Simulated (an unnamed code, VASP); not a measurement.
# Two plane-wave programs on YTl4P

```
Y Tl P
1.0
     6.25644    0.00000    0.00000
    -3.12822    5.41824    0.00000
     0.00000    0.00000    5.18417
Y Tl P
1 4 1
Direct
  0.00000 0.00000 0.00000
  0.33333 0.66667 0.00000
  0.50246 0.49754 0.50000
  0.50246 0.00491 0.50000
  0.99509 0.49754 0.50000
  0.66667 0.33333 0.00000
```

Change from the starting cell: species swapped into the CePdPt4 type (P-6m2, No. 187).

Alike in both runs: functional PBE; k mesh 3 × 3 × 3; occupations gaussian, width 0.2 eV; no spin polarisation.

The unnamed code relaxed the structure, and its values are those at the end. VASP's run is a single point on that final structure, the one shown.

```csv
,VASP,unnamed code
version,VASP 6.6.1,unnamed code
potentials or method,"VASP PAW PBE potentials, release 64 (Y_sv, Tl_d, P)","scalar-relativistic, plane waves, PAW"
plane-wave cutoff (eV),500,420
valence electrons in the cell,68,68
```

|  | VASP | unnamed code | unnamed code less VASP |
| --- | --- | --- | --- |
| gap on the k mesh at the Fermi level (eV) | none | none | - |
| pressure (GPa) | 0.0 | 0.0 | +0.04 |

A gap of «none» marks a metal or a gap that the smearing closes. The functional is the same, so the differences come from potentials, cutoffs and numerics.

The k mesh is coarse, so the values compare programs but aren't converged. Neither program's run includes spin-orbit coupling.

How long it took:

|  | unnamed code | VASP |
| --- | --- | --- |
| wall time | 32 s | not given |
| run on | 1 thread | 1 core |
| processor | Intel Xeon at 2.7 GHz | Intel Xeon 8259CL |
| launch command | `dft run input.yaml --threads 1 --pin off --max-ram 2560MiB --backend cpu --events-out ev --progress --plain --runs-dir out` | `mpirun -np 1 vasp_std > vasp.out` |

Each time is that of a single run on a host shared with other jobs, which can slow it. The unnamed code's time covers its whole relaxation, of 4 steps. The unnamed code was a development build. These times show the scale of the cost.
